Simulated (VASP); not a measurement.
# CsBr (Pm-3m) in VASP: single point with TPSS

Aim: the single point of CsBr with TPSS.

Everything below comes from runs of VASP 6.6.1. Logs are shortened: lines on timing, memory, paths and dates and some standing lists are left out, and cuts for length are marked.

### Step 1. The cell of the first run

It takes space group Pm-3m (No. 221, cubic). Conventional cell: a = 4.326 Å, b = 4.326 Å, c = 4.326 Å, α = 90.00°, β = 90.00°, γ = 90.00°. Cs (site symmetry m-3m) has 8 Br at 3.75 Å and 6 Cs at 4.33 Å within 4.9 Å. Within 4.9 Å of Br (site symmetry m-3m) lie 8 Cs at 3.75 Å and 6 Br at 4.33 Å.

### Step 2. Single point, TPSS

INCAR

```
SYSTEM = CsBr
ALGO     = Normal         ! electronic algorithm
EDIFF    = 1E-6           ! SCF threshold, eV
EFERMI   = MIDGAP       
ENCUT    = 250            ! plane-wave cutoff, eV
GGA_COMPAT= .FALSE.      
ISMEAR   = -5             ! smearing method
KPAR     = 2            
LASPH    = .TRUE.         ! aspherical terms in the spheres
LCHARG   = .FALSE.        ! write CHGCAR
LMIXTAU  = .TRUE.       
LORBIT   = 11             ! projections on sites
LREAL    = .FALSE.        ! projectors in reciprocal space
LWAVE    = .FALSE.        ! write WAVECAR
METAGGA  = TPSS           ! meta-GGA
NBANDS   = 24             ! bands
NEDOS    = 2001           ! points of the DOS
NELM     = 120            ! most SCF steps
PREC     = Accurate       ! precision mode
```

KPOINTS

```
Automatic mesh
0
Gamma
  9 9 9
  0 0 0
```

POSCAR

```
CsBr
1.0
    4.3256222200      0.0000000000      0.0000000000
    0.0000000000      4.3256222200      0.0000000000
    0.0000000000      0.0000000000      4.3256222200
Cs Br
1 1
Direct
    0.0000000000      0.0000000000      0.0000000000
    0.5000000000      0.5000000000      0.5000000000
```

Potentials or basis: VASP PAW PBE potentials, release 64 (Cs_sv, Br).

Started as:

```console
$ cat potpaw_PBE.64/Cs_sv/POTCAR potpaw_PBE.64/Br/POTCAR > POTCAR
$ mpirun -np 2 vasp_std > vasp.out
```

OUTCAR:

```text
SYSTEM = CsBr
   EDIFF = 1E-6
   EFERMI = MIDGAP
   ENCUT = 250
   ISMEAR = -5
   LASPH = .TRUE.
   LORBIT = 11
   LREAL = .FALSE.
   METAGGA = TPSS
   NELM = 120
   PREC = Accurate

 Found     35 irreducible k-points:

 Following reciprocal coordinates:
            Coordinates               Weight
  0.000000  0.000000  0.000000      1.000000
  0.111111  0.000000  0.000000      6.000000
  0.222222  0.000000  0.000000      6.000000
  0.333333  0.000000  0.000000      6.000000
  0.444444  0.000000  0.000000      6.000000
  0.111111  0.111111  0.000000     12.000000
   k-points           NKPTS =     35   k-points in BZ     NKDIM =     35   number of bands    NBANDS=     24
   number of dos      NEDOS =   2001   number of ions     NIONS =      2
   total plane-waves  NPLWV =  13824
   dimension x,y,z NGX =    24 NGY =   24 NGZ =   24
   dimension x,y,z NGXF=    48 NGYF=   48 NGZF=   48
   ions per type =               1   1
   NGX,Y,Z   is equivalent  to a cutoff of   9.22,  9.22,  9.22 a.u.
   NGXF,Y,Z  is equivalent  to a cutoff of  18.45, 18.45, 18.45 a.u.
 SYSTEM =  CsBr
   PREC   = accura    normal or accurate (medium, high low for compatibility)
   ISTART =      0    job   : 0-new  1-cont  2-samecut
   ICHARG =      2    charge: 1-file 2-atom 10-const
   ISPIN  =      1    spin polarized calculation?
   LNONCOLLINEAR =      F non collinear calculations
   LSORBIT =      F    spin-orbit coupling
   LASPH  =      T    aspherical Exc in radial PAW
   ENCUT  =  250.0 eV  18.37 Ry    4.29 a.u.   5.58  5.58  5.58*2*pi/ulx,y,z
   NELM   =    120;   NELMIN=  2; NELMDL= -5     # of ELM steps
   EDIFF  = 0.1E-05   stopping-criterion for ELM
   LREAL  =      F    real-space projection
   EDIFFG = 0.1E-04   stopping-criterion for IOM
   NSW    =      0    number of steps for IOM
   IBRION =     -1    ionic relax: 0-MD 1-quasi-New 2-CG
   NFREE  =      0    steps in history (QN), initial steepest desc. (CG)
   ISIF   =      2    stress and relaxation
   ISYM   =      2    0-nonsym 1-usesym 2-fastsym
   POTIM  = 0.5000    time-step for ionic-motion
   TEBEG  =    0.0;   TEEND  =   0.0 temperature during run

   SCALEE = 1.0000    scale energy and forces
   PSTRESS=    0.0 pullay stress
   NELECT =      16.0000    total number of electrons
   NUPDOWN=      -1.0000    fix difference up-down
   EMIN   =  10.00;   EMAX   =-10.00  energy-range for DOS
   EFERMI =   0.00;   METHOD = MIDGAP
   ISMEAR =    -5;   SIGMA  =   0.20  broadening in eV -4-tet -1-fermi 0-gaus
   EFERMI_NEDOS =   21; number of points for ismear=-14 and -15
   IALGO  =     38    algorithm
   IMIX   =      4    mixing-type and parameters
     AMIX     =   0.40;   BMIX     =  1.00
     AMIX_MAG =   1.60;   BMIX_MAG =  1.00
  volume/ion in A,a.u.               =      40.47       273.09
  Fermi-wavevector in a.u.,A,eV,Ry     =   0.953673  1.802181 12.374397  0.909493
  Thomas-Fermi vector in A             =   2.082350
   LORBIT       =     11    0 simple, 1 ext, 2 COOP (PROOUT), +10 PAW based schemes
   METAGGA = TPSS    functional components
   LHFCALC =     F    Hartree Fock is set to
   AEXX    =    0.0000 exact exchange contribution
   IVDW    =     0    specifies the selected vdW correction
   LEPSILON=     F    determine dielectric tensor
   LRPA    =     F    only Hartree local field effects (RPA)

   CSHIFT  =0.1000    complex shift for real part using Kramers Kronig

   OMEGAMAX=  -1.0    maximum frequency
 non-spin polarized calculation
 Fermi weights with tetrahedron method with Bloechl corrections
  energy-cutoff  :      250.00
  volume of cell :       80.94
 maximum number of plane-waves:       739
 NGX is ok and might be reduce to    24
   NGX = 11   NGY = 11   NGZ = 11

 number of electron      15.9999997 magnetization

 Free energy of the ion-electron system (eV)
  ---------------------------------------------------
  ext. energy  EPLUGINS =         0.00000000
  ---------------------------------------------------
  free energy    TOTEN  =       -22.33152833 eV

  energy without entropy =      -22.33152833  energy(sigma->0) =      -22.33152833

 E-fermi :   1.8070     XC(G=0):  -8.0592

 val. band max:       -0.5758517152   @ k =   0.0000   0.0000   0.0000
 cond. band min:       4.1897629701   @ k =   0.0000   0.0000   0.0000
 fundamental gap:      4.7656146853
 Fermi energy:         1.8069556274

 k-point     1 :       0.0000    0.0000    0.0000
  band No.  band energies     occupation
      1     -20.5025      2.00000
      2     -13.0656      2.00000
      3      -7.0230      2.00000
      4      -7.0230      2.00000
      5      -7.0230      2.00000
      6      -0.5759      2.00000
      7      -0.5759      2.00000
      8      -0.5759      2.00000
      9       4.1898      0.00000
     10       4.5992      0.00000
     11       4.5992      0.00000
     12       8.7373      0.00000
     13       8.7373      0.00000
     14       8.7373      0.00000
     15      11.6865      0.00000
     16      11.6865      0.00000
     17      13.9714      0.00000
     18      13.9714      0.00000
     19      13.9714      0.00000
     20      14.1373      0.00000

 k-point     2 :       0.1111    0.0000    0.0000
  band No.  band energies     occupation
      1     -20.4968      2.00000
      2     -13.0666      2.00000
      3      -7.0690      2.00000
      4      -7.0121      2.00000
      5      -7.0121      2.00000
      6      -0.7630      2.00000
      7      -0.5969      2.00000
      8      -0.5969      2.00000
      9       4.4852      0.00000
     10       4.6782      0.00000
     11       4.8696      0.00000
     12       8.6605      0.00000
     13       8.6605      0.00000
     14       8.7994      0.00000
     15      10.9323      0.00000
     16      11.8545      0.00000
     17      13.2421      0.00000
     18      13.2421      0.00000
     19      13.7209      0.00000
     20      14.3826      0.00000

 k-point     3 :       0.2222    0.0000    0.0000
  band No.  band energies     occupation
      1     -20.4825      2.00000
      2     -13.0697      2.00000
      3      -7.1798      2.00000
      4      -6.9840      2.00000
      5      -6.9840      2.00000
      6      -1.1732      2.00000
      7      -0.6512      2.00000
      8      -0.6512      2.00000
      9       4.9059      0.00000
     10       5.2243      0.00000
     11       5.5894      0.00000
     12       8.5242      0.00000
     13       8.5242      0.00000
     14       8.9723      0.00000
     15       9.7614      0.00000
     16      12.1115      0.00000
     17      12.1115      0.00000
     18      12.1855      0.00000
     19      13.0446      0.00000
     20      14.1822      0.00000

 k-point     4 :       0.3333    0.0000    0.0000
  band No.  band energies     occupation
      1     -20.4659      2.00000
      2     -13.0740      2.00000
      3      -7.2964      2.00000
      4      -6.9515      2.00000
      5      -6.9515      2.00000
      6      -1.5663      2.00000
      7      -0.7145      2.00000
      8      -0.7145      2.00000
      9       5.2403      0.00000
     10       6.1173      0.00000
     11       6.5207      0.00000
     12       8.4586      0.00000
     13       8.4586      0.00000
     14       8.7398      0.00000
     15       9.2071      0.00000
     16      11.2205      0.00000
     17      11.2205      0.00000
     18      11.7443      0.00000
     19      13.3668      0.00000
     20      13.4388      0.00000

 k-point     5 :       0.4444    0.0000    0.0000
  band No.  band energies     occupation
      1     -20.4552      2.00000
      2     -13.0773      2.00000
      3      -7.3677      2.00000
      4      -6.9299      2.00000
      5      -6.9299      2.00000
      6      -1.7948      2.00000
      7      -0.7570      2.00000
      8      -0.7570      2.00000
      9       5.5457      0.00000
     10       6.7968      0.00000
     11       7.2357      0.00000
     12       8.0817      0.00000
     13       8.4707      0.00000
     14       8.4707      0.00000
     15       9.3945      0.00000
     16      10.7054      0.00000
     17      10.7054      0.00000
     18      11.3642      0.00000
     19      12.8708      0.00000
     20      13.4389      0.00000

 k-point     6 :       0.1111    0.1111    0.0000
  band No.  band energies     occupation
      1     -20.4912      2.00000
      2     -13.0661      2.00000
      3      -7.0907      2.00000
      4      -7.0330      2.00000
      5      -7.0016      2.00000
      6      -0.8601      2.00000
      7      -0.6686      2.00000
      8      -0.6127      2.00000
      9       4.7312      0.00000
     10       4.8458      0.00000
     11       5.0412      0.00000
     12       8.4119      0.00000
     13       8.5415      0.00000
     14       9.0102      0.00000
     15      10.9741      0.00000
     16      11.5037      0.00000
     17      12.3276      0.00000
     18      12.7032      0.00000
     19      14.2497      0.00000
     20      14.4673      0.00000

 [... further k-points ...]

 [bands above 20 left out]

------------------------ aborting loop because EDIFF is reached ----------------------------------------

  FORCE on cell =-STRESS in cart. coord.  units (eV):
  Direction    XX          YY          ZZ          XY          YZ          ZX
  --------------------------------------------------------------------------------------
  -------------------------------------------------------------------------------------
  Total        0.1788480      0.1788480      0.1788480      0.0000000      0.0000000      0.0000000
  in kB        3.5403715      3.5403715      3.5403715      0.0000000      0.0000000      0.0000000
  external PRESSURE =       3.5403715 kB  Pullay stress =       0.0000000 kB

 VOLUME and BASIS-vectors are now :
 -----------------------------------------------------------------------------
  energy-cutoff  :      250.00
  volume of cell :       80.94
      direct lattice vectors                 reciprocal lattice vectors
     4.325622220  0.000000000  0.000000000     0.231180614  0.000000000  0.000000000
     0.000000000  4.325622220  0.000000000     0.000000000  0.231180614  0.000000000
     0.000000000  0.000000000  4.325622220     0.000000000  0.000000000  0.231180614

 POSITION                                       TOTAL-FORCE (eV/Angst)
 -----------------------------------------------------------------------------------
      0.00000      0.00000      0.00000         0.000000      0.000000      0.000000
      2.16281      2.16281      2.16281         0.000000      0.000000      0.000000
 -----------------------------------------------------------------------------------
    total drift:                               -0.000000      0.000000     -0.000000

  FREE ENERGIE OF THE ION-ELECTRON SYSTEM (eV)
  ---------------------------------------------------
  free  energy   TOTEN  =       -22.3315283285 eV

  energy  without entropy=      -22.3315283285  energy(sigma->0) =      -22.33152833

 total charge

# of ion       s       p       d       tot
------------------------------------------
    1        1.860   4.731   0.027   6.618
    2        1.567   3.283   0.002   4.851
--------------------------------------------------
tot          3.426   8.013   0.029  11.469
```

Run time: 18 s. Hardware: 2 MPI ranks of Intel Xeon 6975P-C (Granite Rapids), shared host; peak memory 0.13 GiB.

What came out:

```
Free energy                                           : -22.3315 eV
Band gap on the k mesh                                : 4.77 eV
Valence electrons inside the program's atomic spheres : Cs 6.62; Br 4.85
```

Levels at points of the mesh, in eV from the valence-band top:
| k point | band 5 | band 6 | band 7 | band 8 | band 9 | band 10 | band 11 | band 12 |
| --- | --- | --- | --- | --- | --- | --- | --- | --- |
| (0.00, 0.00, 0.00) | -6.45 | 0.00 | 0.00 | 0.00 | 4.77 | 5.18 | 5.18 | 9.31 |

Caveat: the cutoff is under 1.25 times the usual one of these potentials, so pressure, stress and relaxed cells hold a basis-set (Pulay) error; the PAW data sets were made with another functional, which shifts forces and pressure a little; spin-orbit coupling is left out, which moves the levels of the heavy elements; an odd mesh through Γ misses points on the zone boundary, where band edges can lie.
